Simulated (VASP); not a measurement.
Write the native input for VASP 6.6.1 that does the following.

| Quantity | Value |
| --- | --- |
| Task | single point |
| Functional | r2SCAN |
| Potentials or basis | VASP PAW PBE potentials, release 64 (Ta_pv) |
| Cutoff | 520 eV |
| k mesh | 24 × 24 × 24 |
| Occupations | fermi-dirac, width 0.08 eV |
| Spin | no spin polarisation |
| Dipole correction | no |
| Further INCAR settings | ALGO = Normal; EDIFF = 1e-07; NBANDS = 12 |

The system is Ta.

```xyz
1
Lattice="-1.6422 1.6422 1.6422 1.6422 -1.6422 1.6422 1.6422 1.6422 -1.6422" Properties=species:S:1:pos:R:3 pbc="T T T"
Ta    0.0000    0.0000    0.0000
```

One way to write it, as run:

POSCAR

```
Ta
1.0
   -1.6422073672      1.6422073672      1.6422073672
    1.6422073672     -1.6422073672      1.6422073672
    1.6422073672      1.6422073672     -1.6422073672
Ta
1
Direct
    0.0000000000      0.0000000000      0.0000000000
```

INCAR.step1

```
SYSTEM = Ta
  ALGO = Normal
  EDIFF = 1E-4
  ENCUT = 520
  GGA = PE
  ISMEAR = -1
  LASPH = .TRUE.
  LCHARG = .FALSE.
  LREAL = .FALSE.
  LWAVE = .TRUE.
  NBANDS = 12
  NELM = 60
  PREC = Accurate
  SIGMA = 0.08
```

INCAR.step2

```
SYSTEM = Ta
  ALGO = Normal
  EDIFF = 1E-7
  ENCUT = 520
  ISIF = 2
  ISMEAR = -1
  ISTART = 1
  LASPH = .TRUE.
  LCHARG = .FALSE.
  LMIXTAU = .TRUE.
  LREAL = .FALSE.
  LWAVE = .FALSE.
  METAGGA = R2SCAN
  NBANDS = 12
  NELM = 60
  PREC = Accurate
  SIGMA = 0.08
```

KPOINTS

```
k-points
0
G
  24 24 24
  0 0 0
```

Potentials or basis: VASP PAW PBE potentials, release 64 (Ta_pv).

The run is started by

```bash
$ cat potpaw_PBE.64/Ta_pv/POTCAR > POTCAR
$ cp INCAR.step1 INCAR
$ mpirun -np 1 vasp_std > vasp.out
$ cp INCAR.step2 INCAR
$ mpirun -np 1 vasp_std > vasp.out
```

It gave:

```
Pressure               : 4.7 GPa
Band gap on the k mesh : zero (an odd number of electrons rules out a gap without spin polarisation)
```

Caveat: the cell stands under pressure; the PAW data sets were made with another functional, which shifts forces and pressure a little; spin-orbit coupling is left out, which moves the levels of the heavy elements.

Run time: 9.6 min on 1 thread of AMD EPYC 7R43 64-Core Processor (Zen 3), on a shared host, peak memory 0.18 GiB.
